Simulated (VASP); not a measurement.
# InSb (F-43m) in VASP: further runs

Runs on InSb. Level: PBE. Tasks: single point.

Program: VASP 6.6.1. These are calculated values, not measurements. Logs are shortened: lines on timing, memory, paths and dates and some standing lists are left out, and cuts for length are marked.

### Step 1. The cell of the first run

Symmetry: F-43m, No. 216, cubic system. Conventional cell: a = 6.635 Å, b = 6.635 Å, c = 6.635 Å, α = 90.00°, β = 90.00°, γ = 90.00°. In (site symmetry -43m) has 4 Sb at 2.87 Å within 3.8 Å. Sb (site symmetry -43m) has 4 In at 2.87 Å within 3.8 Å.

### Step 2. Single point, PBE

INCAR reads:

```
PREC     = Accurate       # precision mode
ENCUT    = 500            # plane-wave cutoff, eV
EDIFF    = 1E-6           # SCF threshold, eV
ISMEAR   = 0              # smearing method
SIGMA    = 0.1            # smearing width, eV
LREAL    = False          # projectors in reciprocal space
LASPH    = True           # aspherical terms in the spheres
NELM     = 120            # most SCF steps
ALGO     = Normal         # electronic algorithm
ISIF     = 2              # what is computed and relaxed
LWAVE    = False          # write WAVECAR
LCHARG   = False          # write CHGCAR
GGA      = PE             # functional
NBANDS   = 16             # bands
GGA_COMPAT= False
```

KPOINTS reads:

```
Automatic mesh
0
Gamma
  10 10 10
```

POSCAR reads:

```
InSb
1.0
    0.0000000000      3.3173305675      3.3173305675
    3.3173305675      0.0000000000      3.3173305675
    3.3173305675      3.3173305675      0.0000000000
In Sb
1 1
Direct
    0.0000000000      0.0000000000      0.0000000000
    0.2500000000      0.2500000000      0.2500000000
```

Potentials or basis: VASP PAW PBE potentials, release 64 (In_d, Sb).

The run is started by

```console
> cat potpaw_PBE.64/In_d/POTCAR potpaw_PBE.64/Sb/POTCAR > POTCAR
> mpirun -np 1 vasp_std > vasp.out
```

OUTCAR:

```text
PREC = Accurate
   ENCUT = 500
   EDIFF = 1E-6
   ISMEAR = 0
   LREAL = False
   LASPH = True
   NELM = 120
   ISIF = 2
   GGA = PE

 ion  position               nearest neighbor table
   1  0.000  0.000  0.000-   2 2.87   2 2.87   2 2.87   2 2.87
   2  0.250  0.250  0.250-   1 2.87   1 2.87   1 2.87   1 2.87

  LATTYP: Found a face centered cubic cell.
 ALAT       =     6.6346611350

  Lattice vectors:

 A1 = (   0.0000000000,   3.3173305675,   3.3173305675)
 A2 = (   3.3173305675,   0.0000000000,   3.3173305675)
 A3 = (   3.3173305675,   3.3173305675,   0.0000000000)

Analysis of symmetry for initial positions (statically):
=====================================================================
 Subroutine PRICEL returns:
 Original cell was already a primitive cell.

 Routine SETGRP: Setting up the symmetry group for a
 face centered cubic supercell.

 Subroutine GETGRP returns: Found 24 space group operations
 (whereof 24 operations were pure point group operations)
 out of a pool of 48 trial point group operations.

The static configuration has the point symmetry T_d .

Analysis of symmetry for dynamics (positions and initial velocities):
=====================================================================
 Subroutine PRICEL returns:
 Original cell was already a primitive cell.

 Routine SETGRP: Setting up the symmetry group for a
 face centered cubic supercell.

 Subroutine GETGRP returns: Found 24 space group operations
 (whereof 24 operations were pure point group operations)
 out of a pool of 48 trial point group operations.

The dynamic configuration has the point symmetry T_d .

 Subroutine INISYM returns: Found 24 space group operations
 (whereof 24 operations are pure point group operations),
 and found     1 'primitive' translations

----------------------------------------------------------------------------------------

                                     Primitive cell

  volume of cell :      73.0123

  direct lattice vectors                    reciprocal lattice vectors
     0.000000000  3.317330567  3.317330567    -0.150723598  0.150723598  0.150723598
     3.317330567  0.000000000  3.317330567     0.150723598 -0.150723598  0.150723598
     3.317330567  3.317330567  0.000000000     0.150723598  0.150723598 -0.150723598

  length of vectors
     4.691413879  4.691413879  4.691413879     0.261060930  0.261060930  0.261060930

  position of ions in fractional coordinates (direct lattice)
     0.000000000  0.000000000  0.000000000
     0.250000000  0.250000000  0.250000000

  ion indices of the primitive-cell ions
   primitive index   ion index
                 1           1
                 2           2

----------------------------------------------------------------------------------------

 KPOINTS: Automatic mesh

Automatic generation of k-mesh.
 Grid dimensions read from file:
 generate k-points for:   10   10   10

 Generating k-lattice:

  Cartesian coordinates                     Fractional coordinates (reciprocal lattice)
    -0.015072360  0.015072360  0.015072360     0.100000000  0.000000000  0.000000000
     0.015072360 -0.015072360  0.015072360     0.000000000  0.100000000  0.000000000
     0.015072360  0.015072360 -0.015072360     0.000000000  0.000000000  0.100000000

  Length of vectors
     0.026106093  0.026106093  0.026106093

  Shift w.r.t. Gamma in fractional coordinates (k-lattice)
     0.000000000  0.000000000  0.000000000

 Subroutine IBZKPT returns following result:
 ===========================================

 Found     47 irreducible k-points:

 Following reciprocal coordinates:
            Coordinates               Weight
  0.000000  0.000000  0.000000      1.000000
  0.100000  0.000000  0.000000      8.000000
  0.200000  0.000000  0.000000      8.000000
  0.300000  0.000000  0.000000      8.000000
  0.400000  0.000000  0.000000      8.000000
  0.500000  0.000000  0.000000      4.000000
[... 16 lines left out ...]
  0.300000  0.300000  0.000000      6.000000
  0.400000  0.300000  0.000000     24.000000
 [... further k-points ...]
   k-points           NKPTS =     47   k-points in BZ     NKDIM =     47   number of bands    NBANDS=     16
   number of dos      NEDOS =    301   number of ions     NIONS =      2
   total plane-waves  NPLWV =  46656
   dimension x,y,z NGX =    36 NGY =   36 NGZ =   36
   dimension x,y,z NGXF=    72 NGYF=   72 NGZF=   72
   ions per type =               1   1
   NGX,Y,Z   is equivalent  to a cutoff of  12.76, 12.76, 12.76 a.u.
   NGXF,Y,Z  is equivalent  to a cutoff of  25.51, 25.51, 25.51 a.u.
 SYSTEM =  unknown system
   PREC   = accura    normal or accurate (medium, high low for compatibility)
   ISTART =      0    job   : 0-new  1-cont  2-samecut
   ICHARG =      2    charge: 1-file 2-atom 10-const
   ISPIN  =      1    spin polarized calculation?
   LNONCOLLINEAR =      F non collinear calculations
   LSORBIT =      F    spin-orbit coupling
   LASPH  =      T    aspherical Exc in radial PAW
   ENCUT  =  500.0 eV  36.75 Ry    6.06 a.u.   8.55  8.55  8.55*2*pi/ulx,y,z
   NELM   =    120;   NELMIN=  2; NELMDL= -5     # of ELM steps
   EDIFF  = 0.1E-05   stopping-criterion for ELM
   LREAL  =      F    real-space projection
   EDIFFG = 0.1E-04   stopping-criterion for IOM
   NSW    =      0    number of steps for IOM
   IBRION =     -1    ionic relax: 0-MD 1-quasi-New 2-CG
   NFREE  =      0    steps in history (QN), initial steepest desc. (CG)
   ISIF   =      2    stress and relaxation
   ISYM   =      2    0-nonsym 1-usesym 2-fastsym
   POTIM  = 0.5000    time-step for ionic-motion
   TEBEG  =    0.0;   TEEND  =   0.0 temperature during run
   PSTRESS=    0.0 pullay stress
   NELECT =      18.0000    total number of electrons
   NUPDOWN=      -1.0000    fix difference up-down
   EMIN   =  10.00;   EMAX   =-10.00  energy-range for DOS
   EFERMI =   0.00;   METHOD = LEGACY
   ISMEAR =     0;   SIGMA  =   0.10  broadening in eV -4-tet -1-fermi 0-gaus
   EFERMI_NEDOS =   21; number of points for ismear=-14 and -15
   IALGO  =     38    algorithm
   IMIX   =      4    mixing-type and parameters
     AMIX     =   0.40;   BMIX     =  1.00
     AMIX_MAG =   1.60;   BMIX_MAG =  1.00
  volume/ion in A,a.u.               =      36.51       246.36
  Fermi-wavevector in a.u.,A,eV,Ry     =   1.026519  1.939839 14.337015  1.053741
  Thomas-Fermi vector in A             =   2.160416
   LORBIT       =      0    0 simple, 1 ext, 2 COOP (PROOUT), +10 PAW based schemes
   GGA     = PE    functional components
   LHFCALC =     F    Hartree Fock is set to
   AEXX    =    0.0000 exact exchange contribution
   IVDW    =     0    specifies the selected vdW correction
   LEPSILON=     F    determine dielectric tensor
   LRPA    =     F    only Hartree local field effects (RPA)
 non-spin polarized calculation
 Gauss-broadening in eV      SIGMA  =   0.10
  energy-cutoff  :      500.00
  volume of cell :       73.01
 maximum number of plane-waves:      1875
 NGX is ok and might be reduce to    36

 number of electron      18.0000008 magnetization

 Free energy of the ion-electron system (eV)
  ---------------------------------------------------
  ext. energy  EPLUGINS =         0.00000000
  ---------------------------------------------------
  free energy    TOTEN  =        -6.95235550 eV

  energy without entropy =       -6.95213955  energy(sigma->0) =       -6.95224752

 E-fermi :   4.4251     XC(G=0):  -8.3839

 val. band max:        4.3814172726   @ k =   0.0000   0.0000   0.0000
 cond. band min:       4.8004517556   @ k =   0.5000   0.0000   0.0000
 fundamental gap:      0.4190344830
 Fermi energy:         4.4251223172

 k-point     1 :       0.0000    0.0000    0.0000
  band No.  band energies     occupation
      1     -10.0877      2.00000
      2     -10.0877      2.00000
      3     -10.0877      2.00000
      4     -10.0208      2.00000
      5     -10.0208      2.00000
      6      -5.9060      2.00000
[... 8 lines left out ...]
     15      12.5180      0.00000
     16      12.5180      0.00000

 k-point     2 :       0.1000    0.0000    0.0000
  band No.  band energies     occupation
      1     -10.0911      2.00000
      2     -10.0861      2.00000
      3     -10.0861      2.00000
      4     -10.0209      2.00000
      5     -10.0209      2.00000
      6      -5.8242      2.00000
[... 8 lines left out ...]
     15      11.9543      0.00000
     16      11.9543      0.00000

 k-point     3 :       0.2000    0.0000    0.0000
  band No.  band energies     occupation
      1     -10.0998      2.00000
      2     -10.0821      2.00000
      3     -10.0821      2.00000
      4     -10.0210      2.00000
      5     -10.0210      2.00000
      6      -5.5894      2.00000
[... 8 lines left out ...]
     15      11.5840      0.00000
     16      11.5840      0.00000

 k-point     4 :       0.3000    0.0000    0.0000
  band No.  band energies     occupation
      1     -10.1106      2.00000
      2     -10.0776      2.00000
      3     -10.0776      2.00000
      4     -10.0206      2.00000
      5     -10.0206      2.00000
      6      -5.2414      2.00000
[... 8 lines left out ...]
     15      11.8049      0.00000
     16      11.8049      0.00000
[... 324 lines left out ...]
 k-point    22 :      -0.2000    0.2000    0.0000
  band No.  band energies     occupation
      1     -10.1152      2.00000
      2     -10.0757      2.00000
      3     -10.0734      2.00000
      4     -10.0228      2.00000
      5     -10.0198      2.00000
      6      -5.1181      2.00000
[... 8 lines left out ...]
     15      12.5146      0.00000
     16      12.9730      0.00000

 k-point    23 :       0.3000    0.3000    0.0000
  band No.  band energies     occupation
      1     -10.1285      2.00000
      2     -10.0660      2.00000
      3     -10.0660      2.00000
      4     -10.0294      2.00000
      5     -10.0161      2.00000
      6      -4.9981      2.00000
[... 8 lines left out ...]
     15      13.3965      0.00000
     16      13.7682      0.00000

 k-point    24 :       0.4000    0.3000    0.0000
  band No.  band energies     occupation
      1     -10.1355      2.00000
      2     -10.0626      2.00000
      3     -10.0619      2.00000
      4     -10.0306      2.00000
      5     -10.0154      2.00000
      6      -4.6973      2.00000
[... 8 lines left out ...]
     15      13.8090      0.00000
     16      14.1455      0.00000

 [... further k-points ...]
[... 5 lines left out ...]
  --------------------------------------------------------------------------------------
  -------------------------------------------------------------------------------------
  Total       -0.0073028     -0.0073028     -0.0073028      0.0000000      0.0000000     -0.0000000
  in kB       -0.1602526     -0.1602526     -0.1602526      0.0000000      0.0000000     -0.0000000
  external PRESSURE =      -0.1602526 kB  Pullay stress =       0.0000000 kB

 VOLUME and BASIS-vectors are now :
 -----------------------------------------------------------------------------
  energy-cutoff  :      500.00
  volume of cell :       73.01
      direct lattice vectors                 reciprocal lattice vectors
     0.000000000  3.317330567  3.317330567    -0.150723598  0.150723598  0.150723598
     3.317330567  0.000000000  3.317330567     0.150723598 -0.150723598  0.150723598
     3.317330567  3.317330567  0.000000000     0.150723598  0.150723598 -0.150723598

 POSITION                                       TOTAL-FORCE (eV/Angst)
 -----------------------------------------------------------------------------------
      0.00000      0.00000      0.00000         0.000000      0.000000      0.000000
      1.65867      1.65867      1.65867        -0.000000     -0.000000     -0.000000
 -----------------------------------------------------------------------------------
    total drift:                               -0.000000     -0.000000     -0.000000

  FREE ENERGIE OF THE ION-ELECTRON SYSTEM (eV)
  ---------------------------------------------------
  free  energy   TOTEN  =        -6.9523554973 eV

  energy  without entropy=       -6.9521395483  energy(sigma->0) =       -6.95224752
```

It took 30 s on 1 thread of Intel Xeon (Emerald Rapids), shared host; peak memory 0.23 GiB.

What came out:

```yaml
Free_energy: -6.9524 eV
Pressure: 0.0 GPa
Band_gap_on_the_k_mesh: zero (filled and empty bands touch)
```

Levels at points of the mesh, in eV from the Fermi level:
```
           k point  band 7  band 8  band 9  band 10  band 11  band 12
(0.00, 0.00, 0.00)   -0.63   -0.04   -0.04    -0.04     2.92     2.92
(0.50, 0.00, 0.00)   -5.35   -0.95   -0.95     0.38     3.75     3.75
(0.50, 0.50, 0.00)   -5.67   -2.08   -2.08     1.32     1.42     7.69
```

Caveat: semilocal functionals underestimate gaps, and a narrow one can read as zero; spin-orbit coupling is left out, which moves the levels of the heavy elements.

### Step 3. Single point, PBE

INCAR reads:

```
PREC = Accurate
ENCUT = 500
EDIFF = 1E-6
ISMEAR = 0
SIGMA = 0.01
LREAL = False
LASPH = True
NELM = 120
ALGO = Normal
ISIF = 2
LWAVE = False
LCHARG = False
GGA = PE
NBANDS = 16
GGA_COMPAT = False
```

KPOINTS reads:

```
regular mesh
0
Gamma
  10 10 10
```

POSCAR is that of step 2.

Potentials or basis: VASP PAW PBE potentials, release 64 (In_d, Sb).

The run is started by

```console
> cat potpaw_PBE.64/In_d/POTCAR potpaw_PBE.64/Sb/POTCAR > POTCAR
> mpirun -np 1 vasp_std > vasp.out
```

Run time: 61 s. Hardware: 1 thread of Intel Xeon 8481C, shared host; peak memory 0.23 GiB.

Results (log left out):

```yaml
Free_energy: -6.9522 eV
Pressure: 0.0 GPa
Band_gap_on_the_k_mesh: zero (filled and empty bands touch)
```

Levels at points of the mesh, in eV from the Fermi level:
```
           k point  band 7  band 8  band 9  band 10  band 11  band 12
(0.00, 0.00, 0.00)   -0.59    0.00    0.00     0.00     2.96     2.96
(0.50, 0.00, 0.00)   -5.31   -0.91   -0.91     0.42     3.79     3.79
(0.50, 0.50, 0.00)   -5.63   -2.04   -2.04     1.36     1.46     7.73
```

Caveat: semilocal functionals underestimate gaps, and a narrow one can read as zero; spin-orbit coupling is left out, which moves the levels of the heavy elements.

The gap in the log of VASP goes by the Fermi energy; the results here count the filled bands.